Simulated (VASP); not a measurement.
Write the native input for VASP 6.6.1 that does the following.

```yaml
Task: relaxation of cell and atoms
Functional: PBE
Potentials_or_basis: VASP PAW PBE potentials, release 64 (Sn_d, O)
Cutoff: 600 eV
k_mesh: 6 × 6 × 6
Occupations: fermi-dirac, width 0.15 eV
Spin: no spin polarisation
Dipole_correction: no
Further_INCAR_settings: ALGO = Normal; EDIFF = 1e-06; IBRION = 2; EDIFFG = -0.001; NSW = 80; ISIF = 3
```

The structure of Sn3O lies in POSCAR:

```
Sn3O
1.0
    6.0537377250      0.0000000000      0.0000000000
   -3.0268688625      5.2426906577      0.0000000000
    0.0000000000      0.0000000000      5.7848468339
Sn O
6 2
Direct
    0.3339176308      0.0000000000      0.0000000000
    0.3339176308      0.3339176308      0.5000000000
    0.0000000000      0.3339176308      0.0000000000
    0.6660823692      0.0000000000      0.5000000000
    0.6660823692      0.6660823692      0.0000000000
    0.0000000000      0.6660823692      0.5000000000
    0.3333333333      0.6666666667      0.2500000000
    0.6666666667      0.3333333333      0.7500000000
```

The input as run:

INCAR

```
SYSTEM = Sn3O
ALGO = Normal ; EDIFF = 1E-6
EDIFFG = -0.001 ; ENCUT = 600
GGA = PE ; IBRION = 2
ISIF = 3 ; ISMEAR = -1
LASPH = .True. ; LCHARG = .False.
LREAL = .False. ; LWAVE = .False.
NELM = 100 ; NSW = 80
PREC = Accurate ; SIGMA = 0.15
```

KPOINTS

```
k-points
0
Gamma
  6 6 6
  0 0 0
```

Potentials or basis: VASP PAW PBE potentials, release 64 (Sn_d, O).

Run with:

```bash
$ cat potpaw_PBE.64/Sn_d/POTCAR potpaw_PBE.64/O/POTCAR > POTCAR
$ mpirun -np 1 vasp_std > vasp.out
```

Results of the run:

| Quantity | Value |
| --- | --- |
| Relaxed volume | 22.87 Å³/atom |
| Relaxed cell | a = 5.908 Å, b = 5.908 Å, c = 6.054 Å, α = 90.00°, β = 90.00°, γ = 120.00° |
| Space group after relaxing (to 0.1 Å) | P6_322 (No. 182) |
| Energy gained by relaxing | 1.0 meV/atom |
| Ionic steps | 46 |
| Pressure after relaxing | 0.0 GPa |
| Band gap on the k mesh | zero (bands 48 and 49 overlap by 1.15 eV) |

Caveat: spin-orbit coupling is left out, which moves the levels of the heavy elements.

Run time: 52 min on 1 thread of Intel(R) Xeon(R) 6975P-C (Granite Rapids), on a shared host, peak memory 0.51 GiB.
